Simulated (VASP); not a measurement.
Wanted: the native input for a VASP 6.6.1 run.

```yaml
Task: single point
Functional: PBEsol
Potentials_or_basis: VASP PAW PBE potentials, release 64 (B, N)
Cutoff: 520 eV
k_mesh: 6 × 6 × 10
Occupations: gaussian, width 0.05 eV
Spin: no spin polarisation
Dipole_correction: no
Further_INCAR_settings: ALGO = Normal; EDIFF = 1e-07; NBANDS = 26
```

The structure of BN lies in POSCAR:

```
BN
1.0
    4.3982250342      0.0000000000      0.0000000000
    0.0000000000      4.3982250342      0.0000000000
    0.0000000000      0.0000000000      2.3858000000
B N
4 4
Direct
    0.1741337327      0.8258662673      0.5000000000
    0.3258662673      0.3258662673      0.0000000000
    0.6741337327      0.6741337327      0.0000000000
    0.8258662673      0.1741337327      0.5000000000
    0.8123909516      0.8123909516      0.5000000000
    0.3123909516      0.6876090484      0.0000000000
    0.6876090484      0.3123909516      0.0000000000
    0.1876090484      0.1876090484      0.5000000000
```

These files were run (other wordings do the same):

INCAR

```
SYSTEM = BN
  PREC = Accurate
  ENCUT = 520
  EDIFF = 1E-7
  ISMEAR = 0
  SIGMA = 0.05
  LREAL = .False.
  LASPH = .True.
  NELM = 100
  ALGO = Normal
  ISIF = 2
  LWAVE = .False.
  LCHARG = .False.
  GGA = PS
  NBANDS = 26
```

KPOINTS

```
Automatic mesh
0
Gamma
  6 6 10
  0 0 0
```

Potentials or basis: VASP PAW PBE potentials, release 64 (B, N).

Launch:

```sh
$ cat potpaw_PBE.64/B/POTCAR potpaw_PBE.64/N/POTCAR > POTCAR
$ mpirun -np 1 vasp_std > vasp.out
```

It gave:

* Pressure: 30.0 GPa
* Largest force: 0.696 eV/Å
* Band gap on the k mesh: 4.51 eV (least direct gap 5.87 eV)

Caveat: the stress differs along the axes, from 8 to 75 GPa; the PAW data sets were made with another functional, which shifts forces and pressure a little.

It took 62 s on 1 thread of Intel(R) Xeon(R) Platinum 8375C CPU @ 2.90GHz (Ice Lake), with other jobs on the host, peak memory 0.19 GiB.
